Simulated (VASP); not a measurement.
Input of a VASP 6.6.1 run:

The input INCAR:

```
SYSTEM = HCl
PREC = Accurate
ENCUT = 520
EDIFF = 1E-6
ISMEAR = 0
SIGMA = 0.02
LREAL = .FALSE.
LASPH = .TRUE.
NELM = 100
ALGO = Normal
ISIF = 2
LWAVE = .FALSE.
LCHARG = .TRUE.
GGA = PS
LELF = .TRUE.
LVHAR = .TRUE.
NBANDS = 11
```

File KPOINTS:

```
regular mesh
0
G
  8 8 8
  0 0 0
```

Contents of POSCAR:

```
HCl
1.0
   -1.9644076215      1.9706175725      2.6281560962
    1.9644076215     -1.9706175725      2.6281560962
    1.9644076215      1.9706175725     -2.6281560962
H Cl
1 1
Direct
    0.7104031446      0.7104031446      0.0000000000
    0.9575968554      0.9575968554      0.0000000000
```

Potentials or basis: VASP PAW PBE potentials, release 64 (H, Cl).

Run with:

```sh
$ cat potpaw_PBE.64/H/POTCAR potpaw_PBE.64/Cl/POTCAR > POTCAR
$ mpirun -np 1 vasp_std > vasp.out
```

(1) Predict the band gap on the k mesh.

(2) Estimate the pressure.

## Answers

(1) 5.09 eV, direct.

(2) -0.3 GPa.

Caveat: the PAW data sets were made with another functional, which shifts forces and pressure a little.

The PBEsol single point behind this (2 atoms in its input) took 19 s of wall time on one MPI rank of Intel Xeon Platinum 8488C (Sapphire Rapids). The host was shared with other jobs, which can slow a run.
